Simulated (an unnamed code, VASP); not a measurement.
This is a calculation of Se for the unnamed code.

Contents of input.yaml:

```yaml
crystal:
  lattice:
    - [4.3662, 0.0, 0.0]
    - [-2.1831, 3.781240118, 0.0]
    - [0.0, 0.0, 4.9536]
  atoms:
    - { symbol: Se, position: [0.7746, 0.7746, 0.0] }
    - { symbol: Se, position: [0.0, 0.2254, 0.6666666667] }
    - { symbol: Se, position: [0.2254, 0.0, 0.3333333333] }
hamiltonian:
  xc: pbesol
  pseudopotentials: { kind: paw }
  dispersion: d4
kpoints:
  mp_grid: { grid: [7, 7, 6] }
scf:
  occupations: { method: fermi_dirac, width: 0.05 }
output:
  forces: true
  stress: true
  eigenvalues: true
relax:
  f_tol: 0.01
  max_steps: 40
  cell: { stress_tol: 0.05 }
```

Potentials or basis: unnamed-code PAW.

Command:

```console
$ dft run input.yaml --threads 2 --pin off --max-ram 5632MiB --backend cpu --events-out ev --progress --plain --runs-dir out
```

Question: Translate it to VASP 6.6.1. Potentials there: VASP PAW PBE potentials, release 64 (Se).

Answer: As run (the cutoff follows the program's own potentials):

INCAR

```
  PREC = Accurate
  ENCUT = 600
  EDIFF = 1E-6
  ISMEAR = -1
  SIGMA = 0.05
  LREAL = False
  LASPH = True
  NELM = 80
  ALGO = Normal
  ISIF = 3
  LWAVE = False
  LCHARG = False
  GGA = PS
  IVDW = 13
  IBRION = 2
  NSW = 60
  EDIFFG = -0.01
```

File KPOINTS:

```
Automatic mesh
0
Gamma
  7 7 6
```

File POSCAR:

```
Se
1.0
    4.3662000000      0.0000000000      0.0000000000
   -2.1831000000      3.7812401180      0.0000000000
    0.0000000000      0.0000000000      4.9536000000
Se
3
Direct
    0.7746000000      0.7746000000      0.0000000000
    0.0000000000      0.2254000000      0.6666666667
    0.2254000000      0.0000000000      0.3333333333
```

Potentials or basis: VASP PAW PBE potentials, release 64 (Se).

Launch:

```bash
$ cat potpaw_PBE.64/Se/POTCAR > POTCAR
$ mpirun -np 1 vasp_std > vasp.out
```

Both were run:

|  | VASP | unnamed code | unnamed code less VASP |
| --- | --- | --- | --- |
| gap on the k mesh at the Fermi level, each at its own relaxed structure (eV) | 0.82 | 0.84 | +0.012 |
| relaxed volume (Å³/atom) | 22.84 | 22.87 | +0.030 |
| relaxed cell length with the largest relative difference (Å) | 3.922 | 3.926 | +0.0045 |

VASP's potentials were made for PBE, not for PBEsol. VASP's potentials hold 18 valence electrons a cell and the unnamed code's 48, so a difference there can come from the potentials and not from the codes.

Noted on VASP's run: the volume moved by over 15 %. Noted on the unnamed code's run: the volume moved by over 15 %; odd divisions of the mesh miss points on the zone boundary, where band edges often lie, so the gap on the mesh can be too wide; the plane-wave basis is chosen anew once the cell has moved, so the energies of steps on either side of that aren't comparable.

Run times:

|  | unnamed code | VASP |
| --- | --- | --- |
| wall time | 45 s | not given |
| run on | 2 threads | 1 core |
| processor | Arm Neoverse V1 | Intel Xeon Platinum 8559C (Emerald Rapids) |
| launch command | `dft run input.yaml --threads 2 --pin off --max-ram 5632MiB --backend cpu --events-out ev --progress --plain --runs-dir out` | `mpirun -np 1 vasp_std > vasp.out` |

Each run was timed once on a shared host, so it is rough. The unnamed code's time covers its whole relaxation, of 8 steps. The unnamed code was a development build. These times show the scale of the cost.
